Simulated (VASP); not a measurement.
A run of VASP 6.6.1 is set up as follows.

INCAR

```
SYSTEM = Al5InAs6
PREC = Accurate ; ENCUT = 520
EDIFF = 1E-6 ; ISMEAR = 0
SIGMA = 0.02 ; LREAL = .False.
LASPH = .True. ; NELM = 100
ALGO = Normal ; ISIF = 2
LWAVE = .False. ; LCHARG = .False.
GGA = PE ; NBANDS = 41
```

KPOINTS

```
Automatic mesh
0
Gamma
  6 6 6
  0 0 0
```

Contents of POSCAR:

```
Al5InAs6
1.0
    3.5430338631      2.0455715546      6.7260116624
   -3.5430338631      2.0455715546      6.7260116624
    0.0000000000     -4.0911431092      6.7260116623
Al In As
5 1 6
Direct
    0.4960173446      0.8376426642      0.1664954982
    0.1664954982      0.4960173446      0.8376426642
    0.8376426642      0.1664954982      0.4960173446
    0.9984995067      0.9984995067      0.9984995067
    0.3357259400      0.3357259400      0.3357259400
    0.6666242757      0.6666242757      0.6666242757
    0.6201234315      0.9766919904      0.2728047693
    0.2728047693      0.6201234315      0.9766919904
    0.9766919904      0.2728047693      0.6201234315
    0.1225091204      0.1225091204      0.1225091204
    0.7976014768      0.7976014768      0.7976014768
    0.4602639023      0.4602639023      0.4602639023
```

Potentials or basis: VASP PAW PBE potentials, release 64 (Al, In_d, As).

Command:

```sh
$ cat potpaw_PBE.64/Al/POTCAR potpaw_PBE.64/In_d/POTCAR potpaw_PBE.64/As/POTCAR > POTCAR
$ mpirun -np 1 vasp_std > vasp.out
```

(1) Estimate the largest force.

(2) Predict the pressure.

(3) What does it give for the band gap on the k mesh?

Answers

(1) 0.006 eV/Å.

(2) 0.1 GPa.

(3) 1.35 eV.

Caveat: spin-orbit coupling is left out, which moves the levels of the heavy elements.

Time and hardware: the PBE single point behind this (12 atoms in its input) needed 8.2 min on one MPI rank of AMD EPYC 9R45 (Zen 5). The host was shared, so the time is rough.
